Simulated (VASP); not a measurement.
Na2Ta2AlSi, 6 atoms in the cell. It takes space group P-3m1 (No. 164, trigonal). Conventional cell: a = 4.486 Å, b = 4.486 Å, c = 6.965 Å, α = 90.00°, β = 90.00°, γ = 120.00°. Within 3.7 Å of Na (site symmetry 3m) lie 3 Al at 2.80 Å and 4 Ta at 3.08 to 3.14 Å and 3 Na at 3.34 Å and 3 Si at 3.55 Å. Within 3.5 Å of Ta (site symmetry 3m) lie 3 Si at 2.67 Å and 3 Ta at 2.90 Å and 4 Na at 3.08 to 3.14 Å. Al (site symmetry -3m) has 6 Na at 2.80 Å and 2 Si at 3.48 Å and 6 Ta at 3.84 Å within 3.9 Å. Within 3.6 Å of Si (site symmetry -3m) lie 6 Ta at 2.67 Å and 2 Al at 3.48 Å and 6 Na at 3.55 Å. 

- Program: VASP 6.6.1
- Task: single point
- Functional: PBE
- Potentials or basis: VASP PAW PBE potentials, release 64 (Na_pv, Ta_pv, Al, Si)
- Cutoff: 520 eV
- k mesh: 12 × 12 × 6
- Occupations: gaussian, width 0.1 eV
- Spin: no spin polarisation
- Dipole correction: no
- k mesh for the DOS: 18 × 18 × 9
- Occupations for the DOS: tetrahedron
- Further INCAR settings: ALGO = Fast; EDIFF = 1e-06

Potentials or basis: VASP PAW PBE potentials, release 64 (Na_pv, Ta_pv, Al, Si).

Command:

```console
$ cat potpaw_PBE.64/Na_pv/POTCAR potpaw_PBE.64/Ta_pv/POTCAR potpaw_PBE.64/Al/POTCAR potpaw_PBE.64/Si/POTCAR > POTCAR
$ cp INCAR.step1 INCAR
$ cp KPOINTS.step1 KPOINTS
$ mpirun -np 1 vasp_std > vasp.out
$ cp INCAR.step2 INCAR
$ cp KPOINTS.step2 KPOINTS
$ mpirun -np 1 vasp_std > vasp.out
```

Hardware: 1 thread of Intel(R) Xeon(R) 6975P-C (Granite Rapids), with other jobs on the host.

Estimate the wall time of this run.

Wall time 12 min on 1 thread of Intel(R) Xeon(R) 6975P-C (Granite Rapids), on a shared host, peak memory 0.92 GiB. Counts: k points 293.
